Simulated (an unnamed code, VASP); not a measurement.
**Two plane-wave programs on As**

File POSCAR:

```
As
1.0
    3.6188152177      0.0000000000      0.0000000000
   -1.8094076088      3.1339859101      0.0000000000
    0.0000000000      0.0000000000     22.5000000000
As
2
Direct
    0.6666666667      0.3333333333      0.6187340410
    0.0000000000      0.0000000000      0.6790868125
```

The input INCAR.step1:

```
PREC = Accurate ; ENCUT = 440
ISMEAR = 0 ; SIGMA = 0.04
LREAL = F ; LASPH = T
NELM = 120 ; LDIPOL = T
IDIPOL = 3 ; DIPOL = 0.5 0.5 0.649
NBANDS = 22 ; GGA = PE
ALGO = Normal ; EDIFF = 1E-5
LWAVE = T ; LCHARG = F
GGA_COMPAT = F ; NELMDL = -8
```

File INCAR.step2:

```
PREC = Accurate ; ENCUT = 440
EDIFF = 1E-6 ; ISMEAR = 0
SIGMA = 0.04 ; LREAL = F
LASPH = T ; NELM = 120
ALGO = Normal ; ISIF = 2
LWAVE = F ; LCHARG = F
LDIPOL = T ; IDIPOL = 3
DIPOL = 0.5 0.5 0.649 ; METAGGA = R2SCAN
LMIXTAU = T ; LUSE_VDW = T
IVDW_NL = 2 ; BPARAM = 11.95
CPARAM = 0.0093 ; NBANDS = 22
ISTART = 1 ; GGA_COMPAT = F
```

The input KPOINTS:

```
regular mesh
0
Gamma
  12 12 1
```

Input for the unnamed code:

```yaml
crystal:
  lattice:
    - [3.6188152177, 0.0, 0.0]
    - [-1.8094076088, 3.1339859101, 0.0]
    - [0.0, 0.0, 22.5]
  atoms:
    - { symbol: As, position: [0.6666666667, 0.3333333333, 0.618734041] }
    - { symbol: As, position: [0.0, 0.0, 0.6790868125] }
basis:
  ecutwfc: 500
kpoints:
  mp_grid: { grid: [12, 12, 1] }
hamiltonian:
  xc: r2scan
  dispersion: rvv10
  pseudopotentials: { kind: paw, paw: { folder: soft_1 } }
scf:
  occupations: { method: gaussian, width: 0.04 }
  n_extra_bands: 6
  max_iter: 160
output:
  forces: true
  eigenvalues: true
  write_density: true
  write_potential: true
  elf: true
  volumetric_format: npy
efield:
  axis: 3
  dipole_correction: true
```

Alike in both runs: task single point; functional r2SCAN; dispersion rVV10; k mesh 12 × 12 × 1; occupations gaussian, width 0.04 eV; no spin polarisation.

|  | VASP | unnamed code |
| --- | --- | --- |
| version | VASP 6.6.1 | unnamed code |
| potentials or method | VASP PAW PBE potentials, release 64 (As_d) | scalar-relativistic, plane waves, PAW |
| plane-wave cutoff (eV) | 440 | 500 |
| valence electrons in the cell | 30 | 30 |

```csv
,VASP,unnamed code,unnamed code less VASP
gap on the k mesh at the Fermi level (eV),2.07,2.08,+0.013
least direct gap on the mesh (eV),2.32,2.34,+0.018
rms of the force components (eV/Å),0.022,0.008,-0.0138
```

VASP's potentials were made for PBE, not for r2SCAN. Atom by atom the forces differ by 0.030 eV/Å (rms over components). The unnamed code's warnings: xc potential rough in thin density.

Time and hardware:

- unnamed code: 14 s of wall time on 2 threads of an Intel Xeon 6975P-C (Granite Rapids), started by `dft run input.yaml --threads 2 --pin off --max-ram 5120MiB --backend cpu --events-out ev --progress --plain --runs-dir out`.

Each time is that of a single run on a host shared with other jobs, which can slow it. A time includes anything else that the run computed. The unnamed code was a development build.
